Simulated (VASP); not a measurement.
Here is a VASP 6.6.1 calculation.

File INCAR:

```
SYSTEM = Cd2HgTe3
  ALGO = Normal
  EDIFF = 1E-6
  ENCUT = 520
  GGA = PE
  ISIF = 2
  ISMEAR = 0
  LASPH = .True.
  LCHARG = .False.
  LREAL = Auto
  LUSENCCL = .False.
  LWAVE = .False.
  NBANDS = 126
  NELM = 80
  PREC = Accurate
  SIGMA = 0.02
```

File KPOINTS:

```
k-points
0
Gamma
  4 4 3
  0 0 0
```

The input POSCAR:

```
Cd2HgTe3
1.0
   -6.6788050000     -6.5556000000      0.0356340000
   -0.0333210000      6.5532870000      6.6771270000
   -6.6196860000      6.5321140000     -6.6226330000
Cd Te Hg
8 12 4
Direct
    0.5000897354      0.9997608785      0.9989263619
    0.0028206398      0.0002798978      0.0011493541
    0.8339329386      0.1650134029      0.6686535376
    0.6699964589      0.3339424748      0.3342524643
    0.1660383440      0.3332088031      0.3330059003
    0.4996142972      0.4970821344      0.0013048723
    0.3343769857      0.6658912321      0.6685974311
    0.1655737377      0.8296867402      0.3343860708
    0.3334931284      0.1663674011      0.9171221740
    0.8334779568      0.1646314413      0.9189247200
    0.6682792499      0.3326621016      0.5847881369
    0.1649765492      0.3347550134      0.5842930024
    0.4992875426      0.4974480917      0.2523648104
    0.0001195560      0.4993949974      0.2501894437
    0.3351305541      0.6662276931      0.9189672444
    0.8310106716      0.6685787141      0.9175498229
    0.6642373715      0.8346821373      0.5824784056
    0.1669926046      0.8317688798      0.5848626425
    0.4974885759      0.0017852765      0.2507215818
    0.0021769894      0.0001572347      0.2520389560
    0.3332643455      0.1671845414      0.6634291669
    0.9989526864      0.5011003757      0.9964148693
    0.8316560069      0.6682724577      0.6650453241
    0.6662563092      0.8339656675      0.3288589625
```

Potentials or basis: VASP PAW PBE potentials, release 64 (Cd, Te, Hg).

Command:

```sh
$ cat potpaw_PBE.64/Cd/POTCAR potpaw_PBE.64/Te/POTCAR potpaw_PBE.64/Hg/POTCAR > POTCAR
$ mpirun -np 1 vasp_std > vasp.out
```

(1) Estimate the largest force.

(2) What does it give for the band gap on the k mesh?

(3) What does it give for the pressure?

Results:

(1) 0.043 eV/Å.

(2) 0.05 eV.

(3) 0.1 GPa.

Caveat: spin-orbit coupling is left out, which moves the levels of the heavy elements.

Cost: the PBE single point behind this (24 atoms in its input) needed 2.5 min (wall time) on one NVIDIA H100 GPU, with one MPI rank of Intel Xeon 8481C. The host was shared, so the time is rough.
